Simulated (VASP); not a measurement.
# AlN (Cm) in VASP: a series of runs

The runs below take AlN through single point, with r2SCAN.

Program: VASP 6.6.1. These are calculated values, not measurements. Logs are shortened: lines on timing, memory, paths and dates and some standing lists are left out, and cuts for length are marked.

## (1) The cell of the first run

It takes space group Cm (No. 8, monoclinic). Conventional cell: a = 5.388 Å, b = 3.111 Å, c = 9.966 Å, α = 90.00°, β = 92.58°, γ = 90.00°. Al (site symmetry m) has 4 N at 1.89 to 1.97 Å within 2.5 Å. Al (site symmetry m) has 4 N at 1.89 to 1.92 Å within 2.5 Å. Within 2.5 Å of Al (site symmetry m) lie 4 N at 1.89 to 1.92 Å. Al (site symmetry m) has 4 N at 1.89 to 1.92 Å within 2.5 Å. N (site symmetry m) has 4 Al at 1.89 to 1.97 Å within 2.5 Å. Within 2.5 Å of N (site symmetry m) lie 4 Al at 1.89 to 1.92 Å. Within 2.5 Å of N (site symmetry m) lie 4 Al at 1.89 to 1.92 Å. Within 2.5 Å of N (site symmetry m) lie 4 Al at 1.89 to 1.92 Å.

## (2) Single point, r2SCAN (the part above a cut slid along it)

POSCAR reads:

```
AlN
1.0
   -3.1110021516      0.0000000000      0.0000000000
   -1.5555010758     -2.6942068945      0.0000000000
   -0.3887197188     -0.2244274343      9.9560000000
Al N
4 4
Direct
    0.2580509583      0.2580509583      0.9037500000
    0.2997009583      0.2997009583      0.4037500000
    0.6538592917      0.6538592917      0.1537500000
    0.6122092917      0.6122092917      0.6537500000
    0.3253157083      0.3253157083      0.0962500000
    0.2836657083      0.2836657083      0.5962500000
    0.6378240417      0.6378240417      0.3462500000
    0.5961740417      0.5961740417      0.8462500000
```

INCAR.step1 reads:

```
SYSTEM = AlN
  PREC = Accurate
  ENCUT = 520
  ISMEAR = 0
  SIGMA = 0.05
  LREAL = .False.
  LASPH = .True.
  NELM = 60
  NBANDS = 26
  GGA = PE
  ALGO = Normal
  EDIFF = 1E-4
  LWAVE = .True.
  LCHARG = .False.
```

INCAR.step2 reads:

```
SYSTEM = AlN
  PREC = Accurate
  ENCUT = 520
  EDIFF = 1E-7
  ISMEAR = 0
  SIGMA = 0.05
  LREAL = .False.
  LASPH = .True.
  NELM = 60
  ALGO = Normal
  ISIF = 2
  LWAVE = .False.
  LCHARG = .False.
  METAGGA = R2SCAN
  LMIXTAU = .True.
  NBANDS = 26
  ISTART = 1
```

KPOINTS reads:

```
Automatic mesh
0
Gamma
  8 8 3
  0 0 0
```

Potentials or basis: VASP PAW PBE potentials, release 64 (Al, N).

Command:

```console
$ cat potpaw_PBE.64/Al/POTCAR potpaw_PBE.64/N/POTCAR > POTCAR
$ cp INCAR.step1 INCAR
$ mpirun -np 1 vasp_std > vasp.out
$ cp INCAR.step2 INCAR
$ mpirun -np 1 vasp_std > vasp.out
```

OUTCAR:

```text
SYSTEM = AlN
   PREC = Accurate
   ENCUT = 520
   EDIFF = 1E-7
   ISMEAR = 0
   LREAL = .False.
   LASPH = .True.
   NELM = 60
   ISIF = 2
   METAGGA = R2SCAN
   ISTART = 1

 ion  position               nearest neighbor table
   1  0.258  0.258  0.904-   8 1.89   8 1.89   8 1.89   5 1.97   3 2.97   3 2.97   4 3.07   4 3.07
                             4 3.07   3 3.35
   2  0.300  0.300  0.404-   7 1.89   7 1.89   7 1.89   6 1.92   3 3.07   3 3.07   4 3.07   4 3.07
                             4 3.07   3 3.07
   3  0.654  0.654  0.154-   5 1.89   5 1.89   5 1.89   7 1.92   1 2.97   1 2.97   2 3.07   2 3.07
                             2 3.07   1 3.35
   4  0.612  0.612  0.654-   6 1.89   6 1.89   6 1.89   8 1.92   1 3.07   1 3.07   2 3.07   2 3.07
                             2 3.07   1 3.07
   5  0.325  0.325  0.096-   3 1.89   3 1.89   3 1.89   1 1.97
   6  0.284  0.284  0.596-   4 1.89   4 1.89   4 1.89   2 1.92
   7  0.638  0.638  0.346-   2 1.89   2 1.89   2 1.89   3 1.92
   8  0.596  0.596  0.846-   1 1.89   1 1.89   1 1.89   4 1.92

  LATTYP: Found a base centered monoclinic cell.
 ALAT       =     5.3884137890
 B/A-ratio  =     0.5773502692
 C/A-ratio  =     1.8495448398
 COS(beta)  =    -0.0450381079

  Lattice vectors:

 A1 = (   3.1110021516,   0.0000000000,   0.0000000000)
 A2 = (   1.5555010758,   2.6942068945,   0.0000000000)
 A3 = (  -0.3887197188,  -0.2244274343,   9.9560000000)

Analysis of symmetry for initial positions (statically):
=====================================================================
 Subroutine PRICEL returns:
 Original cell was already a primitive cell.

 Routine SETGRP: Setting up the symmetry group for a
 base centered monoclinic supercell.

 Subroutine GETGRP returns: Found  2 space group operations
 (whereof  2 operations were pure point group operations)
 out of a pool of  4 trial point group operations.

The static configuration has the point symmetry C_1h.

Analysis of symmetry for dynamics (positions and initial velocities):
=====================================================================
 Subroutine PRICEL returns:
 Original cell was already a primitive cell.

 Routine SETGRP: Setting up the symmetry group for a
 base centered monoclinic supercell.

 Subroutine GETGRP returns: Found  2 space group operations
 (whereof  2 operations were pure point group operations)
 out of a pool of  4 trial point group operations.

The dynamic configuration has the point symmetry C_1h.

 Subroutine INISYM returns: Found  2 space group operations
 (whereof  2 operations are pure point group operations),
 and found     1 'primitive' translations

----------------------------------------------------------------------------------------

                                     Primitive cell

  volume of cell :      83.4480

  direct lattice vectors                    reciprocal lattice vectors
    -3.111002152  0.000000000  0.000000000    -0.321439829  0.185583372 -0.008366814
    -1.555501076 -2.694206895  0.000000000     0.000000000 -0.371166744 -0.008366814
    -0.388719719 -0.224427434  9.956000000     0.000000000  0.000000000  0.100441945

  length of vectors
     3.111002152  3.111002152  9.966112918     0.371261034  0.371261034  0.100441945

  position of ions in fractional coordinates (direct lattice)
     0.258050958  0.258050958  0.903750000
     0.299700958  0.299700958  0.403750000
     0.653859292  0.653859292  0.153750000
     0.612209292  0.612209292  0.653750000
     0.325315708  0.325315708  0.096250000
     0.283665708  0.283665708  0.596250000
     0.637824042  0.637824042  0.346250000
     0.596174042  0.596174042  0.846250000

  ion indices of the primitive-cell ions
   primitive index   ion index
                 1           1
                 2           2
                 3           3
                 4           4
                 5           5
                 6           6
                 7           7
                 8           8

----------------------------------------------------------------------------------------

 KPOINTS: Automatic mesh

Automatic generation of k-mesh.
 Grid dimensions read from file:
 generate k-points for:    8    8    3

 Generating k-lattice:

  Cartesian coordinates                     Fractional coordinates (reciprocal lattice)
    -0.040179979  0.023197921 -0.001045852     0.125000000  0.000000000  0.000000000
     0.000000000 -0.046395843 -0.001045852     0.000000000  0.125000000  0.000000000
     0.000000000  0.000000000  0.033480648     0.000000000  0.000000000  0.333333333

  Length of vectors
     0.046407629  0.046407629  0.033480648

  Shift w.r.t. Gamma in fractional coordinates (k-lattice)
     0.000000000  0.000000000  0.000000000

 Subroutine IBZKPT returns following result:
 ===========================================

 Found     57 irreducible k-points:

 Following reciprocal coordinates:
            Coordinates               Weight
  0.000000  0.000000  0.000000      1.000000
  0.125000  0.000000  0.000000      4.000000
  0.250000  0.000000  0.000000      4.000000
  0.375000  0.000000  0.000000      4.000000
  0.500000  0.000000  0.000000      2.000000
  0.125000  0.125000  0.000000      2.000000
[... 16 lines left out ...]
  0.125000  0.000000  0.333333      4.000000
  0.250000  0.000000  0.333333      4.000000
 [... further k-points ...]
   k-points           NKPTS =     57   k-points in BZ     NKDIM =     57   number of bands    NBANDS=     26
   number of dos      NEDOS =    301   number of ions     NIONS =      8
   total plane-waves  NPLWV =  46080
   dimension x,y,z NGX =    24 NGY =   24 NGZ =   80
   dimension x,y,z NGXF=    48 NGYF=   48 NGZF=  160
   ions per type =               4   4
   NGX,Y,Z   is equivalent  to a cutoff of  12.83, 12.83, 13.34 a.u.
   NGXF,Y,Z  is equivalent  to a cutoff of  25.65, 25.65, 26.69 a.u.
 SYSTEM =  AlN
   PREC   = accura    normal or accurate (medium, high low for compatibility)
   ISTART =      1    job   : 0-new  1-cont  2-samecut
   ICHARG =      0    charge: 1-file 2-atom 10-const
   ISPIN  =      1    spin polarized calculation?
   LNONCOLLINEAR =      F non collinear calculations
   LSORBIT =      F    spin-orbit coupling
   LASPH  =      T    aspherical Exc in radial PAW
   ENCUT  =  520.0 eV  38.22 Ry    6.18 a.u.   5.78  5.78 18.53*2*pi/ulx,y,z
   NELM   =     60;   NELMIN=  2; NELMDL=  0     # of ELM steps
   EDIFF  = 0.1E-06   stopping-criterion for ELM
   LREAL  =      F    real-space projection
   EDIFFG = 0.1E-05   stopping-criterion for IOM
   NSW    =      0    number of steps for IOM
   IBRION =     -1    ionic relax: 0-MD 1-quasi-New 2-CG
   NFREE  =      0    steps in history (QN), initial steepest desc. (CG)
   ISIF   =      2    stress and relaxation
   ISYM   =      2    0-nonsym 1-usesym 2-fastsym
   POTIM  = 0.5000    time-step for ionic-motion
   TEBEG  =    0.0;   TEEND  =   0.0 temperature during run
   PSTRESS=    0.0 pullay stress
   NELECT =      32.0000    total number of electrons
   NUPDOWN=      -1.0000    fix difference up-down
   EMIN   =  10.00;   EMAX   =-10.00  energy-range for DOS
   EFERMI =   0.00;   METHOD = LEGACY
   ISMEAR =     0;   SIGMA  =   0.05  broadening in eV -4-tet -1-fermi 0-gaus
   EFERMI_NEDOS =   21; number of points for ismear=-14 and -15
   IALGO  =     38    algorithm
   IMIX   =      4    mixing-type and parameters
     AMIX     =   0.40;   BMIX     =  1.00
     AMIX_MAG =   1.60;   BMIX_MAG =  1.00
  volume/ion in A,a.u.               =      10.43        70.39
  Fermi-wavevector in a.u.,A,eV,Ry     =   1.189377  2.247596 19.247033  1.414617
  Thomas-Fermi vector in A             =   2.325485
   LORBIT       =      0    0 simple, 1 ext, 2 COOP (PROOUT), +10 PAW based schemes
   METAGGA = R2SCAN    functional components
   LHFCALC =     F    Hartree Fock is set to
   AEXX    =    0.0000 exact exchange contribution
   IVDW    =     0    specifies the selected vdW correction
   LEPSILON=     F    determine dielectric tensor
   LRPA    =     F    only Hartree local field effects (RPA)
 non-spin polarized calculation
 Gauss-broadening in eV      SIGMA  =   0.05
  energy-cutoff  :      520.00
  volume of cell :       83.45
 maximum number of plane-waves:      2264
   NGX = 11   NGY = 11   NGZ = 37

 number of electron      32.0000000 magnetization

 Free energy of the ion-electron system (eV)
  ---------------------------------------------------
  ext. energy  EPLUGINS =         0.00000000
  ---------------------------------------------------
  free energy    TOTEN  =       -76.63911620 eV

  energy without entropy =      -76.63911620  energy(sigma->0) =      -76.63911620

 E-fermi :   6.4383     XC(G=0): -11.4116

 val. band max:        6.1518463858   @ k =   0.0000   0.0000   0.0000
 cond. band min:      10.7093838774   @ k =   0.0000   0.0000   0.0000
 fundamental gap:      4.5575374917
 Fermi energy:         6.4382509137

 k-point     1 :       0.0000    0.0000    0.0000
  band No.  band energies     occupation
      1     -10.0567      2.00000
      2      -9.1732      2.00000
      3      -9.1553      2.00000
      4      -7.9266      2.00000
      5      -0.1201      2.00000
      6       2.5611      2.00000
[... 18 lines left out ...]
     25      17.8459      0.00000
     26      18.0193      0.00000

 k-point     2 :       0.1250    0.0000    0.0000
  band No.  band energies     occupation
      1      -9.8588      2.00000
      2      -9.0140      2.00000
      3      -8.9737      2.00000
      4      -7.8159      2.00000
      5       0.1197      2.00000
      6       2.4785      2.00000
[... 18 lines left out ...]
     25      17.9643      0.00000
[... 608 lines left out ...]
     25      18.0107      0.00000
     26      18.4573      0.00000

 k-point    24 :       0.2500    0.0000    0.3333
  band No.  band energies     occupation
      1      -9.2295      2.00000
      2      -8.9191      2.00000
      3      -8.1156      2.00000
      4      -7.6830      2.00000
      5       0.9405      2.00000
      6       1.3266      2.00000
[... 18 lines left out ...]
     25      17.7927      0.00000
     26      18.1814      0.00000

 [... further k-points ...]

------------------------ aborting loop because EDIFF is reached ----------------------------------------

  FORCE on cell =-STRESS in cart. coord.  units (eV):
  Direction    XX          YY          ZZ          XY          YZ          ZX
  --------------------------------------------------------------------------------------
  -------------------------------------------------------------------------------------
  Total       -0.6645957     -0.6321659     -0.7201906     -0.0280850      1.3778842      2.3865653
  in kB      -12.7600375    -12.1373955    -13.8274438     -0.5392238     26.4549637     45.8213374
  external PRESSURE =     -12.9082923 kB  Pullay stress =       0.0000000 kB

 VOLUME and BASIS-vectors are now :
 -----------------------------------------------------------------------------
  energy-cutoff  :      520.00
  volume of cell :       83.45
      direct lattice vectors                 reciprocal lattice vectors
    -3.111002152  0.000000000  0.000000000    -0.321439829  0.185583372 -0.008366814
    -1.555501076 -2.694206895  0.000000000     0.000000000 -0.371166744 -0.008366814
    -0.388719719 -0.224427434  9.956000000     0.000000000  0.000000000  0.100441945

 POSITION                                       TOTAL-FORCE (eV/Angst)
 -----------------------------------------------------------------------------------
     -1.55550     -0.89807      8.99774        -0.682965     -0.394310      0.322447
     -1.55550     -0.89807      4.01974         0.010625      0.006135      0.166281
     -3.11100     -1.79614      1.53074         0.077175      0.044557      0.415689
     -3.11100     -1.79614      6.50874        -0.043593     -0.025168      0.152330
     -1.55550     -0.89807      0.95826         0.896179      0.517409     -0.387410
     -1.55550     -0.89807      5.93626        -0.004374     -0.002526     -0.178027
     -3.11100     -1.79614      3.44726         0.032478      0.018751     -0.170258
     -3.11100     -1.79614      8.42526        -0.285526     -0.164848     -0.321052
 -----------------------------------------------------------------------------------
    total drift:                               -0.000354     -0.000205     -0.012716

  FREE ENERGIE OF THE ION-ELECTRON SYSTEM (eV)
  ---------------------------------------------------
  free  energy   TOTEN  =       -76.6391161968 eV

  energy  without entropy=      -76.6391161968  energy(sigma->0) =      -76.63911620
```

Wall time 4.4 min (1 thread of Intel Xeon 6975P-C (Granite Rapids), shared host); peak memory 0.26 GiB.

What came out:

| Quantity | Value |
| --- | --- |
| Free energy | -76.6391 eV |
| Pressure | -1.3 GPa |
| Largest force | 1.105 eV/Å |
| Band gap on the k mesh | 4.56 eV |

Forces on the atoms (eV/Å):
```
Al  -0.683 -0.394  0.322
Al   0.011  0.006  0.166
Al   0.077  0.045  0.416
Al  -0.044 -0.025  0.152
N    0.896  0.517 -0.387
N   -0.004 -0.003 -0.178
N    0.032  0.019 -0.170
N   -0.286 -0.165 -0.321
```

Stress tensor (GPa, compression positive):
```
-1.28 -0.05  4.58
-0.05 -1.21  2.65
 4.58  2.65 -1.38
```

Levels at points of the mesh, in eV from the valence-band top:
| k point | band 14 | band 15 | band 16 | band 17 | band 18 | band 19 |
| --- | --- | --- | --- | --- | --- | --- |
| (0.00, 0.00, 0.00) | -0.55 | -0.51 | 0.00 | 4.56 | 6.83 | 7.00 |
| (0.50, 0.00, 0.00) | -1.72 | -1.37 | -0.88 | 5.59 | 5.81 | 6.08 |
| (0.50, 0.50, 0.00) | -1.65 | -1.14 | -0.98 | 5.42 | 5.69 | 6.24 |

Caveat: the cell differs from its parent crystal (the part above a cut slid along it); the PAW data sets were made with another functional, which shifts forces and pressure a little.

(Continued in part 2 of 2.)
